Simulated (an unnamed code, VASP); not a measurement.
## Two plane-wave programs on Pd

The input INCAR:

```
SYSTEM = Pd
PREC = Accurate
ENCUT = 520
EDIFF = 1E-7
ISMEAR = -1
SIGMA = 0.05
LREAL = .False.
LASPH = .True.
NELM = 150
ALGO = Normal
ISIF = 2
LWAVE = .False.
LCHARG = .False.
ISPIN = 2
MAGMOM = 0.458 0.458
LORBIT = 11
LMAXMIX = 4
GGA = PE
NBANDS = 21
```

File KPOINTS:

```
regular mesh
0
Gamma
  15 15 15
  0 0 0
```

The input POSCAR:

```
Pd
1.0
    0.0000000000      2.7830904085      2.7830904085
    2.7830904085      0.0000000000      2.7830904085
    2.7830904085      2.7830904085      0.0000000000
Pd
2
Direct
    0.1250000000      0.1250000000      0.1250000000
    0.8750000000      0.8750000000      0.8750000000
```

Input for the unnamed code:

```yaml
crystal:
  lattice:
    - [0.0, 2.7830904085, 2.7830904085]
    - [2.7830904085, 0.0, 2.7830904085]
    - [2.7830904085, 2.7830904085, 0.0]
  atoms:
    - { symbol: Pd, position: [0.125, 0.125, 0.125], spin: 0.458 }
    - { symbol: Pd, position: [0.875, 0.875, 0.875], spin: 0.458 }
hamiltonian:
  xc: pbe
  pseudopotentials:
    kind: paw
    paw:
      Pd: "pseudopotentials/Pd.paw"
basis:
  ecutwfc: 420
  fft_grid_basis: typed
kpoints:
  mp_grid: { grid: [15, 15, 15], shift: [0, 0, 0] }
magnetization:
  spin_polarized: true
scf:
  occupations: { method: fermi_dirac, width: 0.05 }
output:
  stress: true
```

Alike in both runs: task single point; functional PBE; k mesh 15 × 15 × 15; occupations fermi-dirac, width 0.05 eV; collinear spin.

|  | VASP | unnamed code |
| --- | --- | --- |
| version | VASP 6.6.1 | unnamed code |
| potentials or method | VASP PAW PBE potentials, release 64 (Pd) | plane waves (420 eV) with PAW, scalar-relativistic |
| plane-wave cutoff (eV) | 520 | 420 |
| valence electrons in the cell | 20 | 36 |

The unnamed code gave:

```
pressure (GPa)                                                : 12.1
net moment per atom (μB)                                      : 0.49
size of the moment on the site where the two differ most (μB) : 0.47
```

Task: Which values does VASP return?

Result: Pressure (GPa): 11.4; net moment per atom (μB): 0.49; size of the moment on the site where the two differ most (μB): 0.47.

Site moments also hang on the region over which each program counts them. VASP's potentials hold 20 valence electrons a cell and the unnamed code's 36, so a difference there can come from the potentials and not from the codes.
